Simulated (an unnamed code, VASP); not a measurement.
One calculation of TiSe, two programs

File INCAR:

```
SYSTEM = TiSe
PREC = Accurate ; ENCUT = 500
EDIFF = 1E-6 ; ISMEAR = 0
SIGMA = 0.1 ; LREAL = .False.
LASPH = .True. ; NELM = 200
ALGO = Normal ; ISIF = 2
LWAVE = .False. ; LCHARG = .False.
ISPIN = 2 ; MAGMOM = 1 1 1 0 0 0
LORBIT = 11 ; LMAXMIX = 4
GGA = PE ; NBANDS = 40
GGA_COMPAT = .False.
```

KPOINTS

```
Automatic mesh
0
Gamma
  6 6 2
  0 0 0
```

The input POSCAR:

```
TiSe
1.0
    4.2961990900      0.0000000000      0.0000000000
   -2.1480995500      3.7206175500      0.0000000000
    0.0000000000      0.0000000000      8.1927547900
Ti Se
3 3
Direct
    0.5000000000      0.0000000000      0.5000000000
    0.0000000000      0.5000000000      0.5000000000
    0.5000000000      0.5000000000      0.5000000000
    0.0000000000      0.0000000000      0.2304904200
    0.0000000000      0.0000000000      0.7695095800
    0.0000000000      0.0000000000      0.5000000000
```

Input for the unnamed code:

```yaml
crystal:
  lattice:
    - [4.29619909, 0.0, 0.0]
    - [-2.14809955, 3.72061755, 0.0]
    - [0.0, 0.0, 8.19275479]
  atoms:
    - { symbol: Ti, position: [0.5, 0.0, 0.5], spin: 1.0 }
    - { symbol: Ti, position: [0.0, 0.5, 0.5], spin: 1.0 }
    - { symbol: Ti, position: [0.5, 0.5, 0.5], spin: 1.0 }
    - { symbol: Se, position: [0.0, 0.0, 0.23049042] }
    - { symbol: Se, position: [0.0, 0.0, 0.76950958] }
    - { symbol: Se, position: [0.0, 0.0, 0.5] }
basis:
  ecutwfc: 420
kpoints:
  mp_grid: { grid: [6, 6, 2] }
hamiltonian:
  xc: pbe
scf:
  occupations: { method: gaussian, width: 0.1 }
  lower_state_search: "off"
output:
  forces: true
  stress: true
  eigenvalues: true
  populations: true
magnetization:
  spin_polarized: true
```

Alike in both runs: task single point; functional PBE; k mesh 6 × 6 × 2; occupations gaussian, width 0.1 eV; collinear spin.

|  | VASP | unnamed code |
| --- | --- | --- |
| version | VASP 6.6.1 | unnamed code |
| potentials or method | VASP PAW PBE potentials, release 64 (Ti_sv, Se) | scalar-relativistic, plane waves, PAW |
| plane-wave cutoff (eV) | 500 | 420 |
| valence electrons in the cell | 54 | 84 |

The unnamed code gave:

- gap on the k mesh at the Fermi level (eV): none
- rms of the force components (eV/Å): 1.615
- net moment per atom (μB): 0.00

Q: What did VASP give for the same quantities?

A: gap on the k mesh at the Fermi level (eV): none; rms of the force components (eV/Å): 1.658; net moment per atom (μB): 0.00.

Atom by atom the forces differ by 0.043 eV/Å (rms over components). A gap of «none» marks a metal or a gap that the smearing closes. VASP's potentials hold 54 valence electrons a cell and the unnamed code's 84, so a difference there can come from the potentials and not from the codes. The unnamed code's warnings: seeded moment not kept.

The k mesh is coarse, so the values compare programs but aren't converged.

Cost of the runs:

- unnamed code: 37 s of wall time on 1 thread of an Arm Neoverse V1, started by `dft run input.yaml --threads 1 --pin off --max-ram 2560MiB --backend cpu --events-out ev --progress --plain --runs-dir out`.

Each time is that of a single run on a shared host, so it is rough. A run may also have computed things that aren't shown. The unnamed code was a development build.
